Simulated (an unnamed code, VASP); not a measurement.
# LiCl in VASP and in the unnamed code

```
CELL_PARAMETERS angstrom
0.00000 2.56477 2.56477
2.56477 0.00000 2.56477
2.56477 2.56477 0.00000
ATOMIC_POSITIONS crystal
Li 0.00000 0.00000 0.00000
Cl 0.50000 0.50000 0.50000
```

Alike in both runs: task relaxation of cell and atoms; functional r2SCAN; k mesh 16 × 16 × 16; occupations fermi-dirac, width 0.1 eV; no spin polarisation.

|  | VASP | unnamed code |
| --- | --- | --- |
| version | VASP 6.6.1 | unnamed code |
| potentials or method | VASP PAW PBE potentials, release 64 (Li_sv, Cl) | PAW with the unnamed code's default frozen-core files, scalar-relativistic |
| plane-wave cutoff (eV) | 600 | 500 |
| valence electrons in the cell | 10 | 10 |

The unnamed code gave:

* relaxed volume (Å³/atom): 16.70
* relaxed length of the cell vector where the two differ most in proportion (Å): 3.615

**Question.** Which values does VASP return?

**Answer.** Relaxed volume (Å³/atom): 16.46; relaxed length of the cell vector where the two differ most in proportion (Å): 3.597.

VASP's potentials were made for PBE, not for r2SCAN.

Noted on VASP's run: the cutoff is under 1.25 times that of the potentials, so the pressure is a little rough.

Run times:

- unnamed code: 19 s of wall time on 1 thread of an Arm Neoverse V1, started by `dft run input.yaml --threads 1 --pin off --max-ram 2560MiB --backend cpu --events-out ev --progress --plain --runs-dir out`.

Each time is that of a single run on a shared host, so it is rough. The unnamed code's time covers its whole relaxation, of 4 steps. The unnamed code was a development build. These times show the scale of the cost.
